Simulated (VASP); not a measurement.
# Hg (C2/m) in VASP: relaxation of cell and atoms with PBE

Aim: the relaxation of cell and atoms of Hg with PBE.

Everything below comes from runs of VASP 6.6.1. Logs are shortened: lines on timing, memory, paths and dates and some standing lists are left out, and cuts for length are marked.

### 1 The cell of the first run

It takes space group C2/m (No. 12, monoclinic). Conventional cell: a = 6.243 Å, b = 3.609 Å, c = 8.698 Å, α = 90.00°, β = 103.89°, γ = 90.00°. Hg (site symmetry m) has 12 Hg at 3.46 to 3.61 Å within 4.5 Å. Within 4.6 Å of Hg (site symmetry 2/m) lie 12 Hg at 3.52 to 3.61 Å.

### 2 Relaxation of cell and atoms, PBE

Input file INCAR:

```
ALGO = Normal
EDIFF = 1E-7
EDIFFG = -0.01
ENCUT = 500
GGA = PE
GGA_COMPAT = False
IBRION = 2
ISIF = 3
ISMEAR = 0
LASPH = True
LCHARG = False
LREAL = False
LWAVE = False
NELM = 120
NELMIN = 4
NSW = 100
PREC = Accurate
SIGMA = 0.02
```

Input file KPOINTS:

```
k-points
0
Gamma
  12 12 4
```

Input file POSCAR:

```
Hg
1.0
    3.1217354593     -1.8045865800      0.0000000000
    3.1217354593      1.8045865800      0.0000000000
   -2.0874657820      0.0000000000      8.4440744872
Hg
3
Direct
    0.7775275200      0.7775275200      0.3362887300
    0.2224724800      0.2224724800      0.6637112700
    0.0000000000      0.0000000000      0.0000000000
```

Potentials or basis: VASP PAW PBE potentials, release 64 (Hg).

Started as:

```
$ cat potpaw_PBE.64/Hg/POTCAR > POTCAR
$ mpirun -np 1 vasp_std > vasp.out
```

OUTCAR:

```text
EDIFF = 1E-7
   EDIFFG = -0.01
   ENCUT = 500
   GGA = PE
   IBRION = 2
   ISIF = 3
   ISMEAR = 0
   LASPH = True
   LREAL = False
   NELM = 120
   NELMIN = 4
   NSW = 100
   PREC = Accurate

 ion  position               nearest neighbor table
   1  0.778  0.778  0.336-   2 3.46   2 3.46   2 3.47   3 3.52   3 3.52   3 3.53
   2  0.222  0.222  0.664-   1 3.46   1 3.46   1 3.47   3 3.52   3 3.52   3 3.53
   3  0.000  0.000  0.000-   1 3.52   1 3.52   2 3.52   2 3.52   1 3.53   2 3.53

  LATTYP: Found a base centered monoclinic cell.
 ALAT       =     6.2434709186
 B/A-ratio  =     0.5780715898
 C/A-ratio  =     1.3931786466
 COS(beta)  =    -0.2399863070

  Lattice vectors:

 A1 = (   3.1217354593,  -1.8045865800,   0.0000000000)
 A2 = (   3.1217354593,   1.8045865800,   0.0000000000)
 A3 = (  -2.0874657820,   0.0000000000,   8.4440744872)

Analysis of symmetry for initial positions (statically):
=====================================================================
 Subroutine PRICEL returns:
 Original cell was already a primitive cell.

 Routine SETGRP: Setting up the symmetry group for a
 base centered monoclinic supercell.

 Subroutine GETGRP returns: Found  4 space group operations
 (whereof  4 operations were pure point group operations)
 out of a pool of  4 trial point group operations.

The static configuration has the point symmetry C_2h.

Analysis of symmetry for dynamics (positions and initial velocities):
=====================================================================
 Subroutine PRICEL returns:
 Original cell was already a primitive cell.

 Routine SETGRP: Setting up the symmetry group for a
 base centered monoclinic supercell.

 Subroutine GETGRP returns: Found  4 space group operations
 (whereof  4 operations were pure point group operations)
 out of a pool of  4 trial point group operations.

The dynamic configuration has the point symmetry C_2h.

 Subroutine INISYM returns: Found  4 space group operations
 (whereof  4 operations are pure point group operations),
 and found     1 'primitive' translations

[... 150 lines left out ...]
  FORCE on cell =-STRESS in cart. coord.  units (eV):
  Direction    XX          YY          ZZ          XY          YZ          ZX
  --------------------------------------------------------------------------------------
  -------------------------------------------------------------------------------------
  Total       -0.0348053     -0.0360867     -0.0295464      0.0000000      0.0000000     -0.0072633
  in kB       -0.5861380     -0.6077172     -0.4975758      0.0000000      0.0000000     -0.1223177
  external PRESSURE =      -0.5638103 kB  Pullay stress =       0.0000000 kB

 VOLUME and BASIS-vectors are now :
 -----------------------------------------------------------------------------
  energy-cutoff  :      500.00
  volume of cell :       95.14
      direct lattice vectors                 reciprocal lattice vectors
     3.121735459 -1.804586580  0.000000000     0.160167319 -0.277071771  0.039595079
     3.121735459  1.804586580  0.000000000     0.160167319  0.277071771  0.039595079
    -2.087465782  0.000000000  8.444074487     0.000000000  0.000000000  0.118426241

 POSITION                                       TOTAL-FORCE (eV/Angst)
 -----------------------------------------------------------------------------------
      4.15248      0.00000      2.83965         0.001436      0.000000     -0.000372
      0.00353      0.00000      5.60443        -0.001436      0.000000      0.000372
      0.00000      0.00000      0.00000         0.000000      0.000000      0.000000
 -----------------------------------------------------------------------------------
    total drift:                                0.000000      0.000000     -0.000000

  FREE ENERGIE OF THE ION-ELECTRON SYSTEM (eV)
  ---------------------------------------------------
  free  energy   TOTEN  =        -0.5596980156 eV

  energy  without entropy=       -0.5596980156  energy(sigma->0) =       -0.55969802

--------------------------------------- Ionic step        2  -------------------------------------------

 number of electron      36.0000002 magnetization

 Free energy of the ion-electron system (eV)
  ---------------------------------------------------
  ext. energy  EPLUGINS =         0.00000000
  ---------------------------------------------------
  free energy    TOTEN  =        -0.55974911 eV

  energy without entropy =       -0.55974911  energy(sigma->0) =       -0.55974911

 E-fermi :   0.2467     XC(G=0):  -9.2806

 val. band max:        0.1076731369   @ k =   0.4167   0.2500   0.2500
 cond. band min:       0.4799215392   @ k =   0.0000   0.0000   0.5000
 fundamental gap:      0.3722484022
 Fermi energy:         0.2467171631

 k-point     1 :       0.0000    0.0000    0.0000
  band No.  band energies     occupation
      1      -6.1873      2.00000
      2      -5.8111      2.00000
      3      -5.7809      2.00000
      4      -5.4940      2.00000
      5      -5.4901      2.00000
      6      -5.4348      2.00000
[... 589 lines left out ...]
     21       3.0928      0.00000
     22       4.7310      0.00000

 [... further k-points ...]
[... 5 lines left out ...]
  --------------------------------------------------------------------------------------
  -------------------------------------------------------------------------------------
  Total       -0.0286165     -0.0297560     -0.0237897      0.0000000      0.0000000     -0.0067530
  in kB       -0.4826957     -0.5019162     -0.4012775      0.0000000      0.0000000     -0.1139077
  external PRESSURE =      -0.4619631 kB  Pullay stress =       0.0000000 kB

 VOLUME and BASIS-vectors are now :
 -----------------------------------------------------------------------------
  energy-cutoff  :      500.00
  volume of cell :       94.98
      direct lattice vectors                 reciprocal lattice vectors
     3.119988225 -1.803539368 -0.000364620     0.160261647 -0.277232651  0.039632629
     3.119988225  1.803539368 -0.000364620     0.160261647  0.277232651  0.039632629
    -2.087283703  0.000000000  8.440306252     0.000013847  0.000000000  0.118482537

 POSITION                                       TOTAL-FORCE (eV/Angst)
 -----------------------------------------------------------------------------------
      4.14989      0.00000      2.83779         0.001406      0.000000     -0.000476
      0.00280      0.00000      5.60178        -0.001406      0.000000      0.000476
     -0.00000      0.00000      0.00000         0.000000      0.000000      0.000000
 -----------------------------------------------------------------------------------
    total drift:                                0.000000      0.000000      0.000000

  FREE ENERGIE OF THE ION-ELECTRON SYSTEM (eV)
  ---------------------------------------------------
  free  energy   TOTEN  =        -0.5597491143 eV

  energy  without entropy=       -0.5597491143  energy(sigma->0) =       -0.55974911

 reached required accuracy - stopping structural energy minimisation
```

OSZICAR:

```text
N       E                     dE             d eps       ncg     rms          rms(c)
DAV:   1     0.269703315419E+03    0.26970E+03   -0.17638E+04  7224   0.147E+03
DAV:   2     0.963193751222E+01   -0.26007E+03   -0.24844E+03  7360   0.373E+02
DAV:   3    -0.523967394763E+00   -0.10156E+02   -0.10056E+02  8358   0.761E+01
DAV:   4    -0.584607515363E+00   -0.60640E-01   -0.60633E-01  7732   0.509E+00
DAV:   5    -0.584833205893E+00   -0.22569E-03   -0.22568E-03  8476   0.308E-01    0.236E+00
DAV:   6    -0.559944680121E+00    0.24889E-01   -0.79851E-02  7726   0.261E+00    0.192E+00
DAV:   7    -0.559240889848E+00    0.70379E-03   -0.13928E-02  7600   0.921E-01    0.858E-01
DAV:   8    -0.559632548704E+00   -0.39166E-03   -0.17081E-03  7564   0.427E-01    0.482E-02
DAV:   9    -0.559670275575E+00   -0.37727E-04   -0.36100E-05  8608   0.532E-02    0.172E-02
DAV:  10    -0.559698050835E+00   -0.27775E-04   -0.33908E-05  7498   0.448E-02    0.220E-03
DAV:  11    -0.559698015591E+00    0.35244E-07   -0.19580E-07  6788   0.266E-03
   1 F= -.55969802E+00 E0= -.55969802E+00  d E =-.559698E+00
       N       E                     dE             d eps       ncg     rms          rms(c)
DAV:   1    -0.560928094080E+00   -0.12300E-02   -0.25872E-02  7288   0.162E+00    0.246E-01
DAV:   2    -0.559826339983E+00    0.11018E-02   -0.34296E-03  7300   0.583E-01    0.653E-02
DAV:   3    -0.559757859836E+00    0.68480E-04   -0.21906E-04  7636   0.121E-01    0.633E-02
DAV:   4    -0.559749438050E+00    0.84218E-05   -0.16344E-05  7372   0.288E-02    0.499E-03
DAV:   5    -0.559749026018E+00    0.41203E-06   -0.34993E-06  8680   0.175E-02    0.127E-03
DAV:   6    -0.559749114328E+00   -0.88309E-07   -0.10324E-07  5146   0.201E-03
   2 F= -.55974911E+00 E0= -.55974911E+00  d E =-.510987E-04
```

CONTCAR:

```text
Hg
   1.00000000000000
     3.1199882247261193   -1.8035393683521441   -0.0003646201410479
     3.1199882247261193    1.8035393683521441   -0.0003646201410479
    -2.0872837033613130    0.0000000000000000    8.4403062521467138
  Hg
     3
Direct
     0.7775379085935201    0.7775379085935201    0.3362866052486128
     0.2224620914064799    0.2224620914064799    0.6637133947513872
     0.0000000000000000    0.0000000000000000    0.0000000000000000

  0.00000000E+00  0.00000000E+00  0.00000000E+00
  0.00000000E+00  0.00000000E+00  0.00000000E+00
  0.00000000E+00  0.00000000E+00  0.00000000E+00
```

It took 5.5 min on 1 thread of Intel Xeon Platinum 8259CL at 2.50GHz (Skylake/Cascade Lake), shared host; peak memory 0.4 GiB.

What came out:

- Free energy: -0.5597 eV
- Relaxed volume: 31.66 Å³/atom
- Relaxed cell: a = 3.604 Å, b = 3.604 Å, c = 8.695 Å, α = 102.00°, β = 102.00°, γ = 60.06°
- Space group after relaxing (to 0.1 Å): R-3m (No. 166)
- Energy gained by relaxing: 0.0 meV/atom
- Ionic steps: 2
- Pressure after relaxing: 0.0 GPa
- Band gap on the k mesh: 0.37 eV (least direct gap 1.21 eV)

Final structure:
```xyz
3
Lattice="3.1200 -1.8035 -0.0004 3.1200 1.8035 -0.0004 -2.0873 0.0000 8.4403" Properties=species:S:1:pos:R:3 pbc="T T T"
Hg    4.1499    0.0000    2.8378
Hg    0.0028    0.0000    5.6018
Hg    0.0000    0.0000    0.0000
```

Caveat: spin-orbit coupling is left out, which moves the levels of the heavy elements.
